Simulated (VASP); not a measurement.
InSb3: single point with PBE

The system is InSb3.

```
In Sb
1.0
     4.95555    0.00000    0.00000
     0.00000    4.95555    0.00000
     0.00000    0.00000    4.66367
In Sb
1 3
Direct
  0.00000 0.00000 0.00000
  0.50000 0.00000 0.50000
  0.00000 0.50000 0.50000
  0.50000 0.50000 0.00000
```

| Quantity | Value |
| --- | --- |
| Program | VASP 6.6.1 |
| Task | single point |
| Functional | PBE |
| Potentials or basis | VASP PAW PBE potentials, release 64 (In_d, Sb) |
| Cutoff | 520 eV |
| k mesh | 10 × 10 × 10 |
| Occupations | gaussian, width 0.15 eV |
| Spin | no spin polarisation |
| Dipole correction | no |
| Further INCAR settings | ALGO = Normal; EDIFF = 1e-06; NBANDS = 22 |

```
Pressure               : -1.3 GPa
Band gap on the k mesh : zero (bands 14 and 15 overlap by 4.03 eV)
```

Stress tensor (GPa, compression positive):
```
-1.30  0.00  0.00
 0.00 -1.30  0.00
 0.00  0.00 -1.38
```

Levels at points of the mesh, in eV from the Fermi level:
```csv
k point,band 10,band 11,band 12,band 13,band 14,band 15,band 16,band 17,band 18,band 19
"(0.00, 0.00, 0.00)",-4.24,-3.77,-3.49,0.33,0.33,0.51,1.81,1.87,1.87,4.30
"(0.50, 0.00, 0.00)",-3.00,-2.51,-2.17,-1.70,-0.82,-0.64,1.69,2.14,2.26,2.46
"(0.50, 0.50, 0.00)",-1.98,-1.19,-1.19,-1.06,-0.83,-0.83,0.08,1.43,2.68,2.90
"(0.00, 0.00, 0.50)",-2.73,-2.73,-1.99,-1.99,-1.25,-0.93,1.83,1.83,2.17,2.46
"(0.50, 0.00, 0.50)",-2.61,-1.76,-1.74,-1.33,-1.13,-1.07,-0.70,1.03,3.34,3.51
"(0.50, 0.50, 0.50)",-4.78,-4.78,-4.68,-4.65,2.96,3.04,3.57,3.57,3.77,6.14
```

Run time: 3.3 min on 1 thread of AMD EPYC 7R43 64-Core Processor (Zen 3) (shared host), peak memory 0.4 GiB.

Caveat: spin-orbit coupling is left out, which moves the levels of the heavy elements.
